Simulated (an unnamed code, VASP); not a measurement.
# CoSi in VASP and in the unnamed code

```
Co Si
1.0
     4.43800    0.00000    0.00000
     0.00000    4.43800    0.00000
     0.00000    0.00000    4.43800
Co Si
4 4
Direct
  0.86000 0.64000 0.36000
  0.64000 0.36000 0.86000
  0.36000 0.86000 0.64000
  0.14000 0.14000 0.14000
  0.15700 0.34300 0.65700
  0.34300 0.65700 0.15700
  0.65700 0.15700 0.34300
  0.84300 0.84300 0.84300
```

Alike in both runs: task single point; functional PBEsol; k mesh 5 × 5 × 5; occupations fermi-dirac, width 0.05 eV; collinear spin; fixed moment 16 μB.

|  | VASP | unnamed code |
| --- | --- | --- |
| version | VASP 6.6.1 | unnamed code |
| potentials or method | VASP PAW PBE potentials, release 64 (Co_sv, Si) | unnamed-code PAW |
| plane-wave cutoff (eV) | 690 | 420 |
| valence electrons in the cell | 84 | 84 |

The unnamed code gave:

- rms of the force components (eV/Å): 0.515
- net moment per atom (μB): 2.00
- size of the moment on the site where the two differ most (μB): 0.50

Question: Which values does VASP return?

Answer: rms of the force components (eV/Å): 0.519; net moment per atom (μB): 2.00; size of the moment on the site where the two differ most (μB): 0.46.

VASP's potentials were made for PBE, not for PBEsol. Site moments also hang on the region over which each program counts them. Atom by atom the forces differ by 0.004 eV/Å (rms over components). With one functional, cell and mesh, what is left measures potentials, basis and numerics.

Time and hardware:

|  | VASP | unnamed code |
| --- | --- | --- |
| wall time | not given | 3.3 s |
| run on | 1 core | 4 threads |
| processor | Intel Xeon Platinum 8375C (Ice Lake) | Arm Neoverse V2 |
| launch command | `mpirun -np 1 vasp_std > vasp.out` | `dft run input.yaml --threads 4 --pin off --max-ram 11264MiB --backend cpu --events-out ev --progress --plain --runs-dir out` |

Each run was timed once on a host shared with other jobs, which can slow it. A run may also have computed things that aren't shown. The unnamed code was a development build.
